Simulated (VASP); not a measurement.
Here is a VASP 6.6.1 calculation.

The input INCAR:

```
SYSTEM = AlP
  ALGO = Normal
  DIPOL = 0.5 0.5 0.500
  EDIFF = 1E-6
  ENCUT = 400
  GGA = CA
  GGA_COMPAT = .FALSE.
  IDIPOL = 3
  ISIF = 2
  ISMEAR = 0
  LASPH = .TRUE.
  LCHARG = .FALSE.
  LDIPOL = .TRUE.
  LREAL = .FALSE.
  LWAVE = .FALSE.
  NBANDS = 11
  NELM = 120
  NELMDL = -8
  PREC = Accurate
  SIGMA = 0.02
```

File KPOINTS:

```
k-points
0
G
  9 9 1
  0 0 0
```

Contents of POSCAR:

```
AlP
1.0
    3.7760000000      0.0000000000      0.0000000000
   -1.8880000000      3.2701119247      0.0000000000
    0.0000000000      0.0000000000     28.0000000000
Al P
1 1
Direct
    0.3333333333      0.6666666667      0.5178571429
    0.6666666667      0.3333333333      0.4821428571
```

Potentials or basis: VASP PAW LDA potentials, release 64 (Al, P).

Launch:

```console
$ cat potpaw_LDA.64/Al/POTCAR potpaw_LDA.64/P/POTCAR > POTCAR
$ mpirun -np 1 vasp_std > vasp.out
```

Task: What does it give for the largest force?

Result: 2.418 eV/Å.

Task: Predict the band gap on the k mesh.

Result: 0.63 eV (least direct gap 0.71 eV).

Forces on the atoms (eV/Å):
```
Al   0.000  0.000 -2.418
P    0.000  0.000  2.418
```

Caveat: semilocal functionals underestimate gaps, and a narrow one can read as zero.

Timing: the LDA single point behind this (2 atoms in its input) needed 2.1 min of wall time on one MPI rank of Intel Xeon 8259CL. The host was shared, so the time is rough.
